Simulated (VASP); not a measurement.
# W3C in VASP: relaxation of the atoms with LDA

Aim: the relaxation of the atoms of W3C with LDA.

All numbers are computed with VASP 6.6.1; they aren't measurements. Logs are shortened: lines on timing, memory, paths and dates and some standing lists are left out, and cuts for length are marked.

### 1 The cell of the first run

The cell holds a slab with vacuum, 4 atoms: a = 2.809 Å, b = 2.809 Å, c = 19.357 Å, α = 90.00°, β = 90.00°, γ = 90.00°.

### 2 Relaxation of the atoms, LDA

Contents of INCAR:

```
SYSTEM = W3C
ALGO     = Normal         ! electronic algorithm
DIPOL    = 0.5 0.5 0.362
EDIFF    = 1E-6           ! SCF threshold, eV
EDIFFG   = -0.025         ! ionic threshold
ENCUT    = 520            ! plane-wave cutoff, eV
GGA      = CA             ! functional
IBRION   = 2              ! ionic algorithm
IDIPOL   = 3            
ISIF     = 2              ! what is computed and relaxed
ISMEAR   = 0              ! smearing method
LASPH    = .True.         ! aspherical terms in the spheres
LCHARG   = .False.        ! write CHGCAR
LDIPOL   = .True.       
LREAL    = .False.        ! projectors in reciprocal space
LWAVE    = .False.        ! write WAVECAR
NELM     = 80             ! most SCF steps
NSW      = 36             ! ionic steps
PREC     = Accurate       ! precision mode
SIGMA    = 0.1            ! smearing width, eV
```

Contents of KPOINTS:

```
k-points
0
Gamma
  9 9 1
  0 0 0
```

Contents of POSCAR:

```
W3C
1.0
    2.8093052381      0.0000000000      0.0000000000
    0.0000000000      2.8093052381      0.0000000000
    0.0000000000      0.0000000000     19.3572602846
W C
3 1
Selective dynamics
Direct
    0.5000000000      0.5000000000      0.2066408129  F F F
    0.0000000000      0.0000000000      0.3062710168  F F F
    0.5000000000      0.5000000000      0.4059076630  F F F
    0.5000000000      0.5000000000      0.5288589467  F F T
```

Potentials or basis: VASP PAW LDA potentials, release 64 (W_sv, C).

Run with:

```
$ cat potpaw_LDA.64/W_sv/POTCAR potpaw_LDA.64/C/POTCAR > POTCAR
$ mpirun -np 1 vasp_std > vasp.out
```

OUTCAR:

```text
SYSTEM = W3C
   EDIFF = 1E-6
   EDIFFG = -0.025
   ENCUT = 520
   GGA = CA
   IBRION = 2
   ISIF = 2
   ISMEAR = 0
   LASPH = .True.
   LREAL = .False.
   NELM = 80
   NSW = 36
   PREC = Accurate

 ion  position               nearest neighbor table
   1  0.500  0.500  0.207-   2 2.77   2 2.77   2 2.77   2 2.77
   2  0.000  0.000  0.306-   1 2.77   1 2.77   1 2.77   1 2.77   3 2.77   3 2.77   3 2.77   3 2.77

   3  0.500  0.500  0.406-   4 2.38   2 2.77   2 2.77   2 2.77   2 2.77
   4  0.500  0.500  0.529-   3 2.38

  LATTYP: Found a simple tetragonal cell.
 ALAT       =     2.8093052381
 C/A-ratio  =     6.8904083551

  Lattice vectors:

 A1 = (   2.8093052381,   0.0000000000,   0.0000000000)
 A2 = (   0.0000000000,   2.8093052381,   0.0000000000)
 A3 = (   0.0000000000,   0.0000000000,  19.3572602846)

Analysis of symmetry for initial positions (statically):
=====================================================================
 Subroutine PRICEL returns:
 Original cell was already a primitive cell.

 Routine SETGRP: Setting up the symmetry group for a
 simple tetragonal supercell.

 Subroutine GETGRP returns: Found  8 space group operations
 (whereof  8 operations were pure point group operations)
 out of a pool of 16 trial point group operations.

The static configuration has the point symmetry C_4v.

Analysis of symmetry for dynamics (positions and initial velocities):
=====================================================================
 Subroutine PRICEL returns:
 Original cell was already a primitive cell.

 Routine SETGRP: Setting up the symmetry group for a
 simple tetragonal supercell.

 Subroutine GETGRP returns: Found  8 space group operations
 (whereof  8 operations were pure point group operations)
 out of a pool of 16 trial point group operations.

The dynamic configuration has the point symmetry C_4v.

Analysis of constrained symmetry for selective dynamics:
=====================================================================
 Subroutine PRICEL returns:
 Original cell was already a primitive cell.

 Routine SETGRP: Setting up the symmetry group for a
 simple tetragonal supercell.

 Subroutine GETGRP returns: Found  8 space group operations
 (whereof  8 operations were pure point group operations)
 out of a pool of 16 trial point group operations.

The constrained configuration has the point symmetry C_4v.

 Subroutine INISYM returns: Found  8 space group operations
 (whereof  8 operations are pure point group operations),
 and found     1 'primitive' translations

----------------------------------------------------------------------------------------

                                     Primitive cell

  volume of cell :     152.7713

  direct lattice vectors                    reciprocal lattice vectors
     2.809305238  0.000000000  0.000000000     0.355959896  0.000000000  0.000000000
     0.000000000  2.809305238  0.000000000     0.000000000  0.355959896  0.000000000
     0.000000000  0.000000000 19.357260285     0.000000000  0.000000000  0.051660203

  length of vectors
     2.809305238  2.809305238 19.357260285     0.355959896  0.355959896  0.051660203

  position of ions in fractional coordinates (direct lattice)
     0.500000000  0.500000000  0.206640813
     0.000000000  0.000000000  0.306271017
     0.500000000  0.500000000  0.405907663
     0.500000000  0.500000000  0.528858947

  ion indices of the primitive-cell ions
   primitive index   ion index
                 1           1
                 2           2
                 3           3
                 4           4

----------------------------------------------------------------------------------------

[... 21 lines left out ...]

 Found     15 irreducible k-points:

 Following reciprocal coordinates:
            Coordinates               Weight
  0.000000  0.000000  0.000000      1.000000
  0.111111  0.000000  0.000000      4.000000
  0.222222  0.000000  0.000000      4.000000
  0.333333  0.000000  0.000000      4.000000
  0.444444  0.000000  0.000000      4.000000
  0.111111  0.111111  0.000000      4.000000
  0.222222  0.111111  0.000000      8.000000
  0.333333  0.111111  0.000000      8.000000
  0.444444  0.111111  0.000000      8.000000
  0.222222  0.222222  0.000000      4.000000
  0.333333  0.222222  0.000000      8.000000
  0.444444  0.222222  0.000000      8.000000
  0.333333  0.333333  0.000000      4.000000
  0.444444  0.333333  0.000000      8.000000
  0.444444  0.444444  0.000000      4.000000
   k-points           NKPTS =     15   k-points in BZ     NKDIM =     15   number of bands    NBANDS=     27
   number of dos      NEDOS =    301   number of ions     NIONS =      4
   total plane-waves  NPLWV =  82944
   dimension x,y,z NGX =    24 NGY =   24 NGZ =  144
   dimension x,y,z NGXF=    48 NGYF=   48 NGZF=  288
   ions per type =               3   1
   NGX,Y,Z   is equivalent  to a cutoff of  14.20, 14.20, 12.37 a.u.
   NGXF,Y,Z  is equivalent  to a cutoff of  28.40, 28.40, 24.73 a.u.
 SYSTEM =  W3C
   PREC   = accura    normal or accurate (medium, high low for compatibility)
   ISTART =      0    job   : 0-new  1-cont  2-samecut
   ICHARG =      2    charge: 1-file 2-atom 10-const
   ISPIN  =      1    spin polarized calculation?
   LNONCOLLINEAR =      F non collinear calculations
   LSORBIT =      F    spin-orbit coupling
   LASPH  =      T    aspherical Exc in radial PAW
   ENCUT  =  520.0 eV  38.22 Ry    6.18 a.u.   5.22  5.22 35.99*2*pi/ulx,y,z
   NELM   =     80;   NELMIN=  2; NELMDL= -5     # of ELM steps
   EDIFF  = 0.1E-05   stopping-criterion for ELM
   LREAL  =      F    real-space projection
   EDIFFG = -.3E-01   stopping-criterion for IOM
   NSW    =     36    number of steps for IOM
   IBRION =      2    ionic relax: 0-MD 1-quasi-New 2-CG
   NFREE  =      1    steps in history (QN), initial steepest desc. (CG)
   ISIF   =      2    stress and relaxation
   ISYM   =      2    0-nonsym 1-usesym 2-fastsym
   POTIM  = 0.5000    time-step for ionic-motion
   TEBEG  =    0.0;   TEEND  =   0.0 temperature during run
   PSTRESS=    0.0 pullay stress
   NELECT =      46.0000    total number of electrons
   NUPDOWN=      -1.0000    fix difference up-down
   EMIN   =  10.00;   EMAX   =-10.00  energy-range for DOS
   EFERMI =   0.00;   METHOD = LEGACY
   ISMEAR =     0;   SIGMA  =   0.10  broadening in eV -4-tet -1-fermi 0-gaus
   EFERMI_NEDOS =   21; number of points for ismear=-14 and -15
   IALGO  =     38    algorithm
   IMIX   =      4    mixing-type and parameters
     AMIX     =   0.40;   BMIX     =  1.00
     AMIX_MAG =   1.60;   BMIX_MAG =  1.00
  volume/ion in A,a.u.               =      38.19       257.74
  Fermi-wavevector in a.u.,A,eV,Ry     =   1.097270  2.073540 16.381436  1.204002
  Thomas-Fermi vector in A             =   2.233627
   LORBIT       =      0    0 simple, 1 ext, 2 COOP (PROOUT), +10 PAW based schemes
   GGA     = CA    functional components
   LHFCALC =     F    Hartree Fock is set to
   AEXX    =    0.0000 exact exchange contribution
   IVDW    =     0    specifies the selected vdW correction
   LEPSILON=     F    determine dielectric tensor
   LRPA    =     F    only Hartree local field effects (RPA)
 conjugate gradient relaxation of ions
 non-spin polarized calculation
 Gauss-broadening in eV      SIGMA  =   0.10
  energy-cutoff  :      520.00
  volume of cell :      152.77
 maximum number of plane-waves:      4159
 NGX is ok and might be reduce to    24

--------------------------------------- Ionic step        1  -------------------------------------------

 number of electron      46.0000006 magnetization

 Free energy of the ion-electron system (eV)
  ---------------------------------------------------
  ext. energy  EPLUGINS =         0.00000000
  ---------------------------------------------------
  free energy    TOTEN  =       -42.38200035 eV

  energy without entropy =      -42.33546595  energy(sigma->0) =      -42.35873315

------------------------ aborting loop because EDIFF is reached ----------------------------------------

  FORCE on cell =-STRESS in cart. coord.  units (eV):
  Direction    XX          YY          ZZ          XY          YZ          ZX
  --------------------------------------------------------------------------------------
  -------------------------------------------------------------------------------------
  Total       -5.7197489     -5.7197489     -9.0612226      0.0000000     -0.0000000      0.0000000
  in kB      -59.9854334    -59.9854334    -95.0288853      0.0000000     -0.0000000      0.0000000
  external PRESSURE =     -71.6665841 kB  Pullay stress =       0.0000000 kB
[... 95 lines left out ...]
  FREE ENERGIE OF THE ION-ELECTRON SYSTEM (eV)
  ---------------------------------------------------
  free  energy   TOTEN  =       -43.5420216537 eV

  energy  without entropy=      -43.5040006216  energy(sigma->0) =      -43.52301114

 dipolmoment           0.000000      0.000000     -0.344066 electrons x Angstroem

--------------------------------------- Ionic step        4  -------------------------------------------

 number of electron      46.0000006 magnetization

------------------------ aborting loop because EDIFF is reached ----------------------------------------
[... 147 lines left out ...]
--------------------------------------- Ionic step        8  -------------------------------------------

 number of electron      46.0000006 magnetization

 dipolmoment           0.000000      0.000000      0.098440 electrons x Angstroem

 Free energy of the ion-electron system (eV)
  ---------------------------------------------------
  ext. energy  EPLUGINS =         0.00000000
  ---------------------------------------------------
  free energy    TOTEN  =       -43.83144769 eV

  energy without entropy =      -43.78249963  energy(sigma->0) =      -43.80697366

 E-fermi :  -0.3177     XC(G=0):  -6.0811

 val. band max:       -0.3482127727   @ k =   0.3333   0.1111   0.0000
 cond. band min:      -0.3151365702   @ k =   0.4444   0.2222   0.0000
 fundamental gap:      0.0330762025
 Fermi energy:        -0.3176735964

 k-point     1 :       0.0000    0.0000    0.0000
  band No.  band energies     occupation
      1     -73.5577      2.00000
      2     -73.2478      2.00000
      3     -72.8416      2.00000
      4     -38.3901      2.00000
      5     -37.8387      2.00000
      6     -37.7056      2.00000
[... 439 lines left out ...]
     26       2.8785      0.00000
     27       3.4472      0.00000

------------------------ aborting loop because EDIFF is reached ----------------------------------------

 vacuum level on the upper side and lower side of the slab       (xc-potential included)         1.082        -1.112

  FORCE on cell =-STRESS in cart. coord.  units (eV):
  Direction    XX          YY          ZZ          XY          YZ          ZX
  --------------------------------------------------------------------------------------
  -------------------------------------------------------------------------------------
  Total       -2.4896183     -2.4896183     -0.7912366      0.0000000      0.0000000      0.0000000
  in kB      -26.1096834    -26.1096834     -8.2980341      0.0000000      0.0000000      0.0000000
  external PRESSURE =     -20.1724669 kB  Pullay stress =       0.0000000 kB
[... 19 lines left out ...]
  FREE ENERGIE OF THE ION-ELECTRON SYSTEM (eV)
  ---------------------------------------------------
  free  energy   TOTEN  =       -43.8314476882 eV

  energy  without entropy=      -43.7824996322  energy(sigma->0) =      -43.80697366

 reached required accuracy - stopping structural energy minimisation

 vacuum level on the upper side and lower side of the slab         6.965         4.708
```

It took 11 min on 1 thread of Intel Xeon 8481C, shared host; peak memory 0.25 GiB.

What came out:

| Property | Result |
| --- | --- |
| Free energy | -43.8314 eV |
| Energy gained by relaxing | 362.4 meV/atom |
| Ionic steps | 8 |
| Band gap on the k mesh | zero (bands 23 and 24 overlap by 0.38 eV) |

Step by step:
```csv
step,energy change (eV),largest force on free atoms (eV/Å),pressure (GPa)
1,0.0000,3.4777,-7.17
2,-0.5973,3.5397,-6.44
3,-1.1600,4.6346,1.58
4,-1.2655,2.2695,-4.38
5,-1.4494,0.0253,-2.04
6,-1.4484,0.2162,-1.82
7,-1.4491,0.1242,-2.13
8,-1.4494,0.0012,-2.02
```

Final structure:
```
W C
1.0
     2.80931    0.00000    0.00000
     0.00000    2.80931    0.00000
     0.00000    0.00000   19.35726
W C
3 1
Direct
  0.50000 0.50000 0.20664
  0.00000 0.00000 0.30627
  0.50000 0.50000 0.40591
  0.50000 0.50000 0.50150
```

Caveat: spin-orbit coupling is left out, which moves the levels of the heavy elements.

The gap in the log of VASP goes by the Fermi energy; the results here count the filled bands.